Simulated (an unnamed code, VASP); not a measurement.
# Two plane-wave programs on LuH3

INCAR

```
SYSTEM = LuH3
ALGO = Normal
EDIFF = 1E-7
ENCUT = 520
GGA = PS
ISIF = 2
ISMEAR = -1
IVDW = 12
LASPH = .True.
LCHARG = .False.
LREAL = .False.
LWAVE = .False.
NBANDS = 22
NELM = 100
PREC = Accurate
SIGMA = 0.15
```

The input KPOINTS:

```
k-points
0
Gamma
  11 11 11
  0 0 0
```

POSCAR

```
LuH3
1.0
   -1.6740810000      1.6740810000      2.7822020000
    1.6740810000     -1.6740810000      2.7822020000
    1.6740810000      1.6740810000     -2.7822020000
Lu H
1 3
Direct
    0.0000000000      0.0000000000      0.0000000000
    0.7500000000      0.2500000000      0.5000000000
    0.2544928442      0.7544928442      0.5000000000
    0.5000000000      0.5000000000      0.0000000000
```

Input for the unnamed code:

```yaml
crystal:
  lattice:
    - [-1.674081, 1.674081, 2.782202]
    - [1.674081, -1.674081, 2.782202]
    - [1.674081, 1.674081, -2.782202]
  atoms:
    - { symbol: Lu, position: [0.0, 0.0, 0.0] }
    - { symbol: H, position: [0.75, 0.25, 0.5] }
    - { symbol: H, position: [0.2544928441572539, 0.7544928441572538, 0.5] }
    - { symbol: H, position: [0.5, 0.5, 0.0] }
basis:
  ecutwfc: 557.833418042754
kpoints:
  mp_grid:
    grid: [11, 11, 11]
    shift: [0.0, 0.0, 0.0]
hamiltonian:
  xc: pbesol
  dispersion: d3bj
scf:
  convergence:
    dr2_threshold: 1.0e-09
  occupations:
    method: fermi_dirac
    width: 0.15
output:
  forces: true
```

Alike in both runs: task single point; functional PBEsol; dispersion D3(BJ); k mesh 11 × 11 × 11; occupations fermi-dirac, width 0.15 eV; no spin polarisation.

```csv
,VASP,unnamed code
version,VASP 6.6.1,unnamed code
potentials or method,"VASP PAW PBE potentials, release 64 (Lu, H), cutoff 520 eV","plane waves, PAW"
valence electrons in the cell,28,28
```

|  | VASP | unnamed code | unnamed code less VASP |
| --- | --- | --- | --- |
| rms of the force components (eV/Å) | 0.030 | 0.030 | -0.0005 |

VASP's potentials were made for PBE, not for PBEsol. Atom by atom the forces differ by 0.001 eV/Å (rms over components).

Neither program's run includes spin-orbit coupling.
